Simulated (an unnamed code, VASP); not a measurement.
## C11O in VASP and in the unnamed code

File INCAR:

```
SYSTEM = C11O
PREC     = Accurate       ! precision mode
ENCUT    = 520            ! plane-wave cutoff, eV
EDIFF    = 1E-6           ! SCF threshold, eV
ISMEAR   = 0              ! smearing method
SIGMA    = 0.05           ! smearing width, eV
LREAL    = .FALSE.        ! projectors in reciprocal space
LASPH    = .TRUE.         ! aspherical terms in the spheres
NELM     = 100            ! most SCF steps
ALGO     = Normal         ! electronic algorithm
ISIF     = 2              ! what is computed and relaxed
LWAVE    = .FALSE.        ! write WAVECAR
LCHARG   = .TRUE.         ! write CHGCAR
LDIPOL   = .TRUE.       
IDIPOL   = 3            
DIPOL    = 0.5 0.5 0.319
GGA      = PE             ! functional
IVDW     = 12             ! dispersion correction
LELF     = .TRUE.         ! ELF
LVHAR    = .TRUE.       
LVACPOTAV= .TRUE.       
NBANDS   = 37             ! bands
```

File KPOINTS:

```
Automatic mesh
0
G
  8 7 1
  0 0 0
```

POSCAR

```
C11O
1.0
    3.6473242347      0.0000000000      0.0000000000
   -1.6658829406      3.9310150970      0.0000000000
    0.0000000000      0.0000000000     23.1809581692
C O
11 1
Direct
    0.5001799340      0.3333933113      0.1725554212
    0.4998200660      0.6666066887      0.1725554212
    0.5001799340      0.8333933113      0.2257231425
    0.4998200660      0.1666066887      0.2257231425
    0.5000212331      0.3353169669      0.2788716798
    0.4999787669      0.6646830331      0.2788716798
    0.5001286273      0.8366480408      0.3322552327
    0.4998713727      0.1633519592      0.3322552327
    0.4997623703      0.3544335274      0.3809574266
    0.5002376297      0.6455664726      0.3809574266
    0.7497623703      1.1044335274      0.5470420194
    0.7497623703      1.1044335274      0.4974323358
```

Input for the unnamed code:

```yaml
crystal:
  lattice:
    - [3.6473242347, 0.0, 0.0]
    - [-1.6658829406, 3.931015097, 0.0]
    - [0.0, 0.0, 23.1809581692]
  atoms:
    - { symbol: C, position: [0.500179934, 0.3333933113, 0.1725554212] }
    - { symbol: C, position: [0.499820066, 0.6666066887, 0.1725554212] }
    - { symbol: C, position: [0.500179934, 0.8333933113, 0.2257231425] }
    - { symbol: C, position: [0.499820066, 0.1666066887, 0.2257231425] }
    - { symbol: C, position: [0.5000212331, 0.3353169669, 0.2788716798] }
    - { symbol: C, position: [0.4999787669, 0.6646830331, 0.2788716798] }
    - { symbol: C, position: [0.5001286273, 0.8366480408, 0.3322552327] }
    - { symbol: C, position: [0.4998713727, 0.1633519592, 0.3322552327] }
    - { symbol: C, position: [0.4997623703, 0.3544335274, 0.3809574266] }
    - { symbol: C, position: [0.5002376297, 0.6455664726, 0.3809574266] }
    - { symbol: O, position: [0.7497623703, 1.1044335274, 0.4974323358] }
    - { symbol: C, position: [0.7497623703, 1.1044335274, 0.5470420194] }
basis:
  ecutwfc: 420
kpoints:
  mp_grid: { grid: [8, 7, 1] }
hamiltonian:
  xc: pbe
  pseudopotentials: { kind: paw, paw: { folder: soft_1 } }
  dispersion: d3bj
scf:
  occupations: { method: gaussian, width: 0.05 }
output:
  forces: true
  eigenvalues: true
efield:
  axis: 3
  dipole_correction: true
  ramp_width: 0.04
```

Alike in both runs: task single point; functional PBE; dispersion D3(BJ); k mesh 8 × 7 × 1; occupations gaussian, width 0.05 eV; no spin polarisation.

|  | VASP | unnamed code |
| --- | --- | --- |
| version | VASP 6.6.1 | unnamed code |
| potentials or method | VASP PAW PBE potentials, release 64 (C, O) | scalar-relativistic, plane waves, PAW |
| plane-wave cutoff (eV) | 520 | 420 |
| valence electrons in the cell | 50 | 50 |

```csv
,VASP,unnamed code,unnamed code less VASP
gap on the k mesh at the Fermi level (eV),none,none,-
rms of the force components (eV/Å),1.632,1.670,+0.0372
"work function, face that differs most (eV)",5.75,5.79,+0.049
```

A gap of «none» marks a metal or a gap that the smearing closes.

Noted on VASP's run: the standard files for N, O and F lose accuracy on very short bonds.

Run times:

|  | VASP | unnamed code |
| --- | --- | --- |
| wall time | not given | 42 s |
| run on | 1 core | 1 thread |
| processor | Intel Xeon 6975P-C (Granite Rapids) | Arm Neoverse V2 |
| launch command | `mpirun -np 1 vasp_std > vasp.out` | `dft run input.yaml --threads 1 --pin off --max-ram 3072MiB --backend cpu --events-out ev --progress --plain --runs-dir out` |

Each time is that of a single run on a host shared with other jobs, which can slow it. A run may also have computed things that aren't shown. The unnamed code was a development build. These times show the scale of the cost.
